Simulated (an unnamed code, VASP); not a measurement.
## One calculation of C, two programs

```
CELL_PARAMETERS angstrom
-2.46555 2.46555 2.35624
2.46555 -2.46555 2.35624
2.46555 2.46555 -2.35624
ATOMIC_POSITIONS crystal
C 0.32546 0.00000 0.00000
C 0.67454 0.67454 0.67454
C 0.00000 0.32546 0.00000
C 0.00000 0.00000 0.32546
C 0.00000 0.67454 0.00000
C 0.32546 0.32546 0.32546
C 0.67454 0.00000 0.00000
C 0.00000 0.00000 0.67454
```

Change from the starting cell: strain +0.015 along x and y, -0.030 along z, atoms carried along.

Alike in both runs: task single point; functional r2SCAN; k mesh 8 × 8 × 8; occupations gaussian, width 0.05 eV; no spin polarisation.

|  | VASP | unnamed code |
| --- | --- | --- |
| version | VASP 6.6.1 | unnamed code |
| potentials or method | VASP PAW PBE potentials, release 64 (C) | scalar-relativistic, plane waves, PAW |
| plane-wave cutoff (eV) | 520 | 500 |
| valence electrons in the cell | 32 | 32 |

The unnamed code gave:

```
gap on the k mesh at the Fermi level (eV)                     : 2.64
least direct gap on the mesh (eV)                             : 3.59
pressure (GPa)                                                : 0.9
traceless stress, the component that is largest in VASP (GPa) : 18.21
rms of the force components (eV/Å)                            : 0.559
```

Task: Which values does VASP return?

Result: gap on the k mesh at the Fermi level (eV): 2.63; least direct gap on the mesh (eV): 3.56; pressure (GPa): 1.8; traceless stress, the component that is largest in VASP (GPa): 18.43; rms of the force components (eV/Å): 0.573.

VASP's potentials were made for PBE, not for r2SCAN. Atom by atom the forces differ by 0.028 eV/Å (rms over components).

Time and hardware:

- unnamed code: 4.6 s of wall time on 2 threads of an Arm Neoverse V2, started by `dft run input.yaml --threads 2 --pin off --max-ram 5120MiB --backend cpu --events-out ev --progress --plain --runs-dir out`.

Each time is that of a single run on a shared host, so it is rough. A time includes anything else that the run computed. The unnamed code was a development build.
